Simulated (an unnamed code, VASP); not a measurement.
## Two plane-wave programs on Tl3ICl2

```
Tl I Cl
1.0
     4.49958    0.00000    0.00000
     0.00000    6.08284    4.51761
     0.00000   -6.08284    4.51761
Tl I Cl
3 1 2
Direct
  0.00000 0.63327 0.15144
  0.00000 0.15144 0.63327
  0.00000 0.13672 0.13672
  0.00000 0.77893 0.77893
  0.50000 0.92863 0.30994
  0.50000 0.30994 0.92863
```

Alike in both runs: functional PBE; k mesh 3 × 2 × 2; occupations gaussian, width 0.15 eV; no spin polarisation.

The unnamed code relaxed the structure, and its values are those at the end. VASP's run is a single point on that final structure, the one shown.

```csv
,VASP,unnamed code
version,VASP 6.6.1,unnamed code
potentials or method,"VASP PAW PBE potentials, release 64 (Tl_d, I, Cl)","scalar-relativistic, plane waves, PAW"
plane-wave cutoff (eV),500,420
valence electrons in the cell,60,70
```

|  | VASP | unnamed code | unnamed code less VASP |
| --- | --- | --- | --- |
| gap on the k mesh at the Fermi level (eV) | 1.60 | 1.59 | -0.005 |
| least direct gap on the mesh (eV) | 1.60 | 1.59 | -0.005 |
| pressure (GPa) | 0.0 | 0.0 | +0.04 |
| rms of the force components (eV/Å) | 0.032 | 0.032 | +0.0001 |

VASP's potentials hold 60 valence electrons a cell and the unnamed code's 70, so a difference there can come from the potentials and not from the codes.

The k mesh is coarse, so the values compare programs but aren't converged. Spin-orbit coupling is off throughout.

Run times:

|  | unnamed code | VASP |
| --- | --- | --- |
| wall time | 279 s | not given |
| run on | 1 thread | 1 core |
| processor | Intel Xeon at 2.5 GHz (Skylake/Cascade Lake) | Intel Xeon 8259CL |
| launch command | `dft run input.yaml --threads 1 --pin off --max-ram 2560MiB --backend cpu --events-out ev --progress --plain --runs-dir out` | `mpirun -np 1 vasp_std > vasp.out` |

Each time is that of a single run on a host shared with other jobs, which can slow it. The unnamed code's time covers its whole relaxation, of 17 steps. The unnamed code was a development build.
